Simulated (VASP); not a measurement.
# ZnGe4 (P6/mmm) in VASP: single point with PBE

Aim: the single point of ZnGe4 with PBE.

All numbers are computed with VASP 6.6.1; they aren't measurements. Logs are shortened: lines on timing, memory, paths and dates and some standing lists are left out, and cuts for length are marked.

### 1 The cell of the first run

Symmetry: P6/mmm, No. 191, hexagonal system. Conventional cell: a = 5.535 Å, b = 5.535 Å, c = 4.814 Å, α = 90.00°, β = 90.00°, γ = 120.00°. Zn (site symmetry 6/mmm) has 8 Ge at 2.41 to 2.77 Å within 3.2 Å. Ge (site symmetry mmm) has 2 Zn at 2.77 Å and 8 Ge at 2.77 to 3.67 Å within 3.7 Å. Ge (site symmetry 6/mmm) has 2 Zn at 2.41 Å within 3.2 Å.

The cell was generated, and may not be a known phase.

### 2 Single point, PBE

File INCAR:

```
SYSTEM = ZnGe4
PREC = Accurate
ENCUT = 500
EDIFF = 1E-6
ISMEAR = 0
SIGMA = 0.2
LREAL = .FALSE.
LASPH = .TRUE.
NELM = 120
ALGO = Normal
ISIF = 2
LWAVE = .FALSE.
LCHARG = .FALSE.
GGA = PE
NBANDS = 42
GGA_COMPAT = .FALSE.
```

File KPOINTS:

```
Automatic mesh
0
G
  4 4 3
  0 0 0
```

File POSCAR:

```
ZnGe4
1.0
    5.5346177483      0.0000000000      0.0000000000
   -2.7673088742      4.7931195703      0.0000000000
    0.0000000000      0.0000000000      4.8139214185
Zn Ge
1 4
Direct
    0.0000000000      0.0000000000      0.0000000000
    0.5000000000      0.0000000000      0.0000000000
    0.0000000000      0.5000000000      0.0000000000
    0.5000000000      0.5000000000      0.0000000000
    0.0000000000      0.0000000000      0.5000000000
```

Potentials or basis: VASP PAW PBE potentials, release 64 (Zn, Ge_d).

Started as:

```sh
> cat potpaw_PBE.64/Zn/POTCAR potpaw_PBE.64/Ge_d/POTCAR > POTCAR
> mpirun -np 1 vasp_std > vasp.out
```

OUTCAR:

```text
SYSTEM = ZnGe4
   PREC = Accurate
   ENCUT = 500
   EDIFF = 1E-6
   ISMEAR = 0
   LREAL = .FALSE.
   LASPH = .TRUE.
   NELM = 120
   ISIF = 2
   GGA = PE

 ion  position               nearest neighbor table
   1  0.000  0.000  0.000-   5 2.41   5 2.41   2 2.77   2 2.77   4 2.77   4 2.77   3 2.77   3 2.77

   2  0.500  0.000  0.000-   1 2.77   1 2.77   3 2.77   3 2.77   4 2.77   4 2.77
   3  0.000  0.500  0.000-   4 2.77   4 2.77   2 2.77   2 2.77   1 2.77   1 2.77
   4  0.500  0.500  0.000-   3 2.77   3 2.77   1 2.77   1 2.77   2 2.77   2 2.77
   5  0.000  0.000  0.500-   1 2.41   1 2.41

  LATTYP: Found a hexagonal cell.
 ALAT       =     5.5346177483
 C/A-ratio  =     0.8697839015

  Lattice vectors:

 A1 = (   5.5346177483,   0.0000000000,   0.0000000000)
 A2 = (  -2.7673088742,   4.7931195703,   0.0000000000)
 A3 = (   0.0000000000,   0.0000000000,   4.8139214185)

Analysis of symmetry for initial positions (statically):
=====================================================================
 Subroutine PRICEL returns:
 Original cell was already a primitive cell.

 Routine SETGRP: Setting up the symmetry group for a
 hexagonal supercell.

 Subroutine GETGRP returns: Found 24 space group operations
 (whereof 24 operations were pure point group operations)
 out of a pool of 24 trial point group operations.

The static configuration has the point symmetry D_6h.

Analysis of symmetry for dynamics (positions and initial velocities):
=====================================================================
 Subroutine PRICEL returns:
 Original cell was already a primitive cell.

 Routine SETGRP: Setting up the symmetry group for a
 hexagonal supercell.

 Subroutine GETGRP returns: Found 24 space group operations
 (whereof 24 operations were pure point group operations)
 out of a pool of 24 trial point group operations.

The dynamic configuration has the point symmetry D_6h.

 Subroutine INISYM returns: Found 24 space group operations
 (whereof 24 operations are pure point group operations),
 and found     1 'primitive' translations

----------------------------------------------------------------------------------------

                                     Primitive cell

  volume of cell :     127.7041

  direct lattice vectors                    reciprocal lattice vectors
     5.534617748  0.000000000  0.000000000     0.180680951  0.104316196  0.000000000
[... 76 lines left out ...]
   LREAL  =      F    real-space projection
   EDIFFG = 0.1E-04   stopping-criterion for IOM
   NSW    =      0    number of steps for IOM
   IBRION =     -1    ionic relax: 0-MD 1-quasi-New 2-CG
   NFREE  =      0    steps in history (QN), initial steepest desc. (CG)
   ISIF   =      2    stress and relaxation
   ISYM   =      2    0-nonsym 1-usesym 2-fastsym
   POTIM  = 0.5000    time-step for ionic-motion
   TEBEG  =    0.0;   TEEND  =   0.0 temperature during run
   PSTRESS=    0.0 pullay stress
   NELECT =      68.0000    total number of electrons
   NUPDOWN=      -1.0000    fix difference up-down
   EMIN   =  10.00;   EMAX   =-10.00  energy-range for DOS
   EFERMI =   0.00;   METHOD = LEGACY
   ISMEAR =     0;   SIGMA  =   0.20  broadening in eV -4-tet -1-fermi 0-gaus
   EFERMI_NEDOS =   21; number of points for ismear=-14 and -15
   IALGO  =     38    algorithm
   IMIX   =      4    mixing-type and parameters
     AMIX     =   0.40;   BMIX     =  1.00
     AMIX_MAG =   1.60;   BMIX_MAG =  1.00
  volume/ion in A,a.u.               =      25.54       172.36
  Fermi-wavevector in a.u.,A,eV,Ry     =   1.326914  2.507504 23.955795  1.760701
  Thomas-Fermi vector in A             =   2.456266
   LORBIT       =      0    0 simple, 1 ext, 2 COOP (PROOUT), +10 PAW based schemes
   GGA     = PE    functional components
   LHFCALC =     F    Hartree Fock is set to
   AEXX    =    0.0000 exact exchange contribution
   IVDW    =     0    specifies the selected vdW correction
   LEPSILON=     F    determine dielectric tensor
   LRPA    =     F    only Hartree local field effects (RPA)
 non-spin polarized calculation
 Gauss-broadening in eV      SIGMA  =   0.20
  energy-cutoff  :      500.00
  volume of cell :      127.70
 maximum number of plane-waves:      3252
   NGX = 21   NGY = 21   NGZ = 17

 number of electron      67.9999987 magnetization

 Free energy of the ion-electron system (eV)
  ---------------------------------------------------
  ext. energy  EPLUGINS =         0.00000000
  ---------------------------------------------------
  free energy    TOTEN  =       -15.78502459 eV

  energy without entropy =      -15.68632871  energy(sigma->0) =      -15.73567665

 E-fermi :   3.2636     XC(G=0):  -9.3513

 val. band max:        3.2550293407   @ k =   0.2500   0.0000   0.0000
 cond. band min:       3.3509278137   @ k =   0.2500   0.0000   0.0000
 fundamental gap:      0.0958984729
 Fermi energy:         3.2635914896

 k-point     1 :       0.0000    0.0000    0.0000
  band No.  band energies     occupation
      1     -21.8443      2.00000
      2     -21.8221      2.00000
      3     -21.8221      2.00000
      4     -21.7715      2.00000
      5     -21.7618      2.00000
      6     -21.7443      2.00000
[... 349 lines left out ...]
     41       7.9669      0.00000
     42       8.2673      0.00000

------------------------ aborting loop because EDIFF is reached ----------------------------------------

  FORCE on cell =-STRESS in cart. coord.  units (eV):
  Direction    XX          YY          ZZ          XY          YZ          ZX
  --------------------------------------------------------------------------------------
  -------------------------------------------------------------------------------------
  Total        0.0211438      0.0211438      0.0133151     -0.0000000     -0.0000000      0.0000000
  in kB        0.2652701      0.2652701      0.1670515     -0.0000000     -0.0000000      0.0000000
  external PRESSURE =       0.2325305 kB  Pullay stress =       0.0000000 kB

 VOLUME and BASIS-vectors are now :
 -----------------------------------------------------------------------------
  energy-cutoff  :      500.00
  volume of cell :      127.70
      direct lattice vectors                 reciprocal lattice vectors
     5.534617748  0.000000000  0.000000000     0.180680951  0.104316196  0.000000000
    -2.767308874  4.793119570  0.000000000     0.000000000  0.208632392  0.000000000
     0.000000000  0.000000000  4.813921418     0.000000000  0.000000000  0.207730852

 POSITION                                       TOTAL-FORCE (eV/Angst)
 -----------------------------------------------------------------------------------
      0.00000      0.00000      0.00000         0.000000      0.000000      0.000000
      2.76731      0.00000      0.00000         0.000000      0.000000      0.000000
     -1.38365      2.39656      0.00000         0.000000      0.000000      0.000000
      1.38365      2.39656      0.00000        -0.000000      0.000000      0.000000
      0.00000      0.00000      2.40696         0.000000      0.000000      0.000000
 -----------------------------------------------------------------------------------
    total drift:                               -0.000000      0.000000     -0.000000

  FREE ENERGIE OF THE ION-ELECTRON SYSTEM (eV)
  ---------------------------------------------------
  free  energy   TOTEN  =       -15.7850245912 eV

  energy  without entropy=      -15.6863287144  energy(sigma->0) =      -15.73567665
```

OSZICAR:

```text
N       E                     dE             d eps       ncg     rms          rms(c)
DAV:   1     0.645121499386E+03    0.64512E+03   -0.33218E+04   780   0.397E+03
DAV:   2     0.102270305158E+03   -0.54285E+03   -0.52881E+03   672   0.923E+02
DAV:   3    -0.880295117041E+01   -0.11107E+03   -0.10984E+03   760   0.226E+02
DAV:   4    -0.158777312889E+02   -0.70748E+01   -0.70385E+01   738   0.650E+01
DAV:   5    -0.160465341566E+02   -0.16880E+00   -0.16857E+00   758   0.111E+01    0.466E+00
DAV:   6    -0.158250933183E+02    0.22144E+00   -0.10593E+00   764   0.152E+01    0.362E+00
DAV:   7    -0.157936817231E+02    0.31412E-01   -0.15676E-01   864   0.639E+00    0.162E+00
DAV:   8    -0.157846093252E+02    0.90724E-02   -0.49218E-02   724   0.155E+00    0.203E-01
DAV:   9    -0.157850218181E+02   -0.41249E-03   -0.65536E-03   742   0.722E-01    0.130E-01
DAV:  10    -0.157849953752E+02    0.26443E-04   -0.50101E-04   854   0.332E-01    0.536E-02
DAV:  11    -0.157850231914E+02   -0.27816E-04   -0.20475E-04   692   0.123E-01    0.165E-02
DAV:  12    -0.157850225820E+02    0.60937E-06   -0.15941E-05   792   0.417E-02    0.953E-03
DAV:  13    -0.157850243253E+02   -0.17433E-05   -0.30207E-06   558   0.146E-02    0.141E-03
DAV:  14    -0.157850245912E+02   -0.26587E-06   -0.45751E-07   416   0.641E-03
   1 F= -.15785025E+02 E0= -.15735677E+02  d E =-.986959E-01
```

stdout:

```text
POSCAR found type information on POSCAR ZnGe
 POSCAR found :  2 types and       5 ions
 scaLAPACK will be used
 LDA part: xc-table for (Slater+PW92), standard interpolation
 POSCAR, INCAR and KPOINTS ok, starting setup
 FFT: planning ... GRIDC
 FFT: planning ... GRID_SOFT
 FFT: planning ... GRID
 WAVECAR not read
 entering main loop
```

Run time: 40 s. Hardware: 1 thread of Intel Xeon (Emerald Rapids), shared host; peak memory 0.23 GiB.

Results:

* Free energy: -15.7850 eV
* Pressure: 0.0 GPa
* Band gap on the k mesh: zero (bands 34 and 35 overlap by 0.26 eV)

Caveat: the k points lie up to 0.44 Å⁻¹ apart.

The gap in the log of VASP goes by the Fermi energy; the results here count the filled bands.